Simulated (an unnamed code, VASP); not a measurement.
## In in VASP and in the unnamed code

Contents of INCAR:

```
AGGAC = 1.0 ; AGGAX = 1.0
ALDAC = 0.0 ; ALDAX = 1.0
ALGO = Normal ; EDIFF = 1E-6
EDIFFG = -0.01 ; ENCUT = 600
GGA = B5 ; IBRION = 2
ISIF = 3 ; ISMEAR = -1
LASPH = T ; LCHARG = F
LREAL = F ; LWAVE = F
NELM = 100 ; NSW = 80
PREC = Accurate ; SIGMA = 0.1
```

File KPOINTS:

```
k-points
0
Gamma
  8 8 8
```

The input POSCAR:

```
In
1.0
    0.0000000000      3.2801942926      3.2801942926
    3.2801942926      0.0000000000      3.2801942926
    3.2801942926      3.2801942926      0.0000000000
In
2
Direct
    0.1250000000      0.1250000000      0.1250000000
    0.8750000000      0.8750000000      0.8750000000
```

Input for the unnamed code:

```yaml
crystal:
  lattice:
    - [0.0, 3.2801942926, 3.2801942926]
    - [3.2801942926, 0.0, 3.2801942926]
    - [3.2801942926, 3.2801942926, 0.0]
  atoms:
    - { symbol: In, position: [0.125, 0.125, 0.125] }
    - { symbol: In, position: [0.875, 0.875, 0.875] }
hamiltonian:
  xc: blyp
  pseudopotentials:
    kind: paw
    paw:
      In: "pseudopotentials/In.paw"
basis:
  ecutwfc: 420
  fft_grid_basis: typed
kpoints:
  mp_grid: { grid: [8, 8, 8], shift: [0, 0, 0] }
magnetization:
  spin_polarized: false
scf:
  occupations: { method: fermi_dirac, width: 0.1 }
relax:
  max_steps: 60
  f_tol: 0.01
  cell: {}
```

Alike in both runs: task relaxation of cell and atoms; functional BLYP; k mesh 8 × 8 × 8; occupations fermi-dirac, width 0.1 eV; no spin polarisation.

```csv
,VASP,unnamed code
version,VASP 6.6.1,unnamed code
potentials or method,"VASP PAW PBE potentials, release 64 (In_d), cutoff 600 eV","plane waves (420 eV) with PAW, scalar-relativistic"
valence electrons in the cell,26,26
```

|  | VASP | unnamed code | unnamed code less VASP |
| --- | --- | --- | --- |
| relaxed volume (Å³/atom) | 42.55 | 42.78 | +0.231 |
| relaxed length of the cell vector where the two differ most in proportion (Å) | 4.937 | 4.946 | +0.0089 |

VASP's potentials were made for PBE, not for BLYP.

Noted on VASP's run: the volume moved by over 15 %.
